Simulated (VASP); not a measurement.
**TaC: single point with BLYP+D4**

TaC:

```
Ta C
1.0
     0.00000    2.24192    2.24192
     2.24192    0.00000    2.24192
     2.24192    2.24192    0.00000
Ta C
1 1
Direct
  0.00000 0.00000 0.00000
  0.50000 0.50000 0.50000
```

```
Program             : VASP 6.6.1
Task                : single point
Functional          : BLYP
Dispersion          : D4
Potentials or basis : VASP PAW PBE potentials, release 64 (Ta_pv, C)
Cutoff              : 600 eV
k mesh              : 10 × 10 × 10
Occupations         : fermi-dirac, width 0.05 eV
Spin                : no spin polarisation
```

```yaml
Pressure: 1.8 GPa
Band_gap_on_the_k_mesh: zero (an odd number of electrons rules out a gap without spin polarisation)
Dispersion_energy_per_atom: -0.551 eV
```

Levels at points of the mesh, in eV from the Fermi level:
```
           k point  band 5  band 6  band 7  band 8  band 9  band 10  band 11  band 12
(0.00, 0.00, 0.00)   -1.24   -1.24   -1.24   -0.46   -0.46    -0.46     0.66     0.66
(0.50, 0.00, 0.00)   -8.39   -5.33   -5.33    2.60    2.60     3.58     5.79     9.61
(0.50, 0.50, 0.00)   -4.36   -4.25   -1.68   -1.68    2.52     3.90     3.90     6.76
```

Run time: 42 s on 1 thread of Intel Xeon 8259CL, with other jobs on the host, peak memory 0.14 GiB.

Caveat: the PAW data sets were made with another functional, which shifts forces and pressure a little; spin-orbit coupling is left out, which moves the levels of the heavy elements; an odd number of electrons without spin polarisation forces a metal; a magnetic or distorted state may lie lower.
